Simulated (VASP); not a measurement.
The system is Zn.

```
CELL_PARAMETERS angstrom
2.67000 0.00000 0.00000
-1.33500 2.31229 0.00000
0.00000 0.00000 4.96600
ATOMIC_POSITIONS crystal
Zn 0.33333 0.66667 0.25000
Zn 0.66667 0.33333 0.75000
```

```yaml
Program: VASP 6.6.1
Task: relaxation of cell and atoms
Functional: PBEsol
Potentials_or_basis: VASP PAW PBE potentials, release 64 (Zn)
Cutoff: 500 eV
k_mesh: 10 × 10 × 5
Occupations: fermi-dirac, width 0.1 eV
Spin: no spin polarisation
```

At the start: pressure -5.5 GPa; volume 15.33 Å³/atom.

Problem. How do energy, volume and symmetry change on relaxing?

Solution. Over 5 steps the energy falls by 19.5 meV/atom and the volume is 14.26 Å³/atom (-6.9 %); space group P6_3/mmc (No. 194, to 0.1 Å) before and after.

The path:
| step | energy change (eV) | largest force (eV/Å) | pressure (GPa) | volume (Å³) |
| --- | --- | --- | --- | --- |
| 1 | 0.0000 | 0.0000 | -5.48 | 30.66 |
| 2 | -0.0373 | 0.0000 | 0.76 | 28.39 |
| 3 | -0.0381 | 0.0000 | -0.10 | 28.64 |
| 4 | -0.0387 | 0.0000 | -0.03 | 28.58 |
| 5 | -0.0389 | 0.0000 | 0.02 | 28.53 |

Final structure:
```
CELL_PARAMETERS angstrom
2.60829 0.00000 0.00000
-1.30415 2.25885 0.00000
0.00000 0.00000 4.84224
ATOMIC_POSITIONS crystal
Zn 0.33333 0.66667 0.25000
Zn 0.66667 0.33333 0.75000
```

Caveat: the PAW data sets were made with another functional, which shifts forces and pressure a little.

Timing: the PBEsol cell relaxation behind this (2 atoms in its input) took 1.7 min (wall time) on one MPI rank of Intel Xeon 8481C. Launch command: `mpirun -np 1 vasp_std > vasp.out`. The host was shared with other jobs, which can slow a run.
